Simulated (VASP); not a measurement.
**Mg2Si: single point with HSE06**

Mg2Si:

```
Si Mg
1.0
     0.00000    3.16896    3.16896
     3.16896    0.00000    3.16896
     3.16896    3.16896    0.00000
Si Mg
1 2
Direct
  0.00000 0.00000 0.00000
  0.25000 0.25000 0.25000
  0.75000 0.75000 0.75000
```

```json
{"Program": "VASP 6.6.1", "Task": "single point", "Functional": "HSE06", "Potentials or basis": "VASP PAW PBE potentials, release 64 (Si, Mg)", "Cutoff": "520 eV", "k mesh": "4 × 4 × 4", "Occupations": "methfessel-paxton, width 0.2 eV", "Spin": "no spin polarisation", "Dipole correction": "no", "Grid for exact exchange (PRECFOCK)": "Normal", "Further INCAR settings": "ALGO = Normal; EDIFF = 1e-06; NBANDS = 11", "Share of exact exchange": "0.25", "Screening parameter": "0.2079 1/Å"}
```

* Pressure: -0.2 GPa
* Band gap on the k mesh: 0.57 eV (least direct gap 2.56 eV)

Levels at points of the mesh, in eV from the valence-band top:
```csv
k point,band 1,band 2,band 3,band 4,band 5,band 6,band 7,band 8
"(0.00, 0.00, 0.00)",-10.26,0.00,0.00,0.00,2.56,3.13,3.13,3.13
"(0.50, 0.00, 0.00)",-8.63,-5.32,-0.78,-0.78,1.84,3.10,3.10,5.70
"(0.50, 0.50, 0.00)",-7.99,-4.94,-2.18,-2.18,0.57,0.86,8.92,8.92
```

Wall time 3.9 min on 1 thread of AMD EPYC 7R13 Processor (Zen 3), on a shared host, peak memory 0.28 GiB.

Caveat: the k points lie up to 0.43 Å⁻¹ apart; the structure was generated, so it needn't be the stable form of Mg2Si; the PAW data sets were made with another functional, which shifts forces and pressure a little. A k mesh can miss the band edges.
